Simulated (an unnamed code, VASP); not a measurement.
# Two plane-wave programs on AlC2

```
Al C
1.0
    -1.32262    1.32262    3.59359
     1.32262   -1.32262    3.59359
     1.32262    1.32262   -3.59359
Al C
1 2
Direct
  0.00000 0.00000 0.00000
  0.28631 0.28631 0.00000
  0.71369 0.71369 0.00000
```

Alike in both runs: functional PBE; k mesh 8 × 8 × 8; occupations gaussian, width 0.1 eV; no spin polarisation.

The unnamed code relaxed the structure, and its values are those at the end. VASP's run is a single point on that final structure, the one shown.

```csv
,VASP,unnamed code
version,VASP 6.6.1,unnamed code
potentials or method,"VASP PAW PBE potentials, release 64 (Al, C)","scalar-relativistic, plane waves, PAW"
plane-wave cutoff (eV),520,420
valence electrons in the cell,11,11
```

```csv
,VASP,unnamed code,unnamed code less VASP
gap on the k mesh at the Fermi level (eV),none,none,-
pressure (GPa),-0.3,-0.3,-0.05
```

A gap of «none» marks a metal or a gap that the smearing closes.

The k mesh is coarse, so the values compare programs but aren't converged.

Time and hardware:

- unnamed code: 35 s of wall time on 1 thread of an Arm Neoverse V1, started by `dft run input.yaml --threads 1 --pin off --max-ram 2560MiB --backend cpu --events-out ev --progress --plain --runs-dir out`.

Each run was timed once on a shared host, so it is rough. The unnamed code's time covers its whole relaxation, of 21 steps. The unnamed code was a development build.
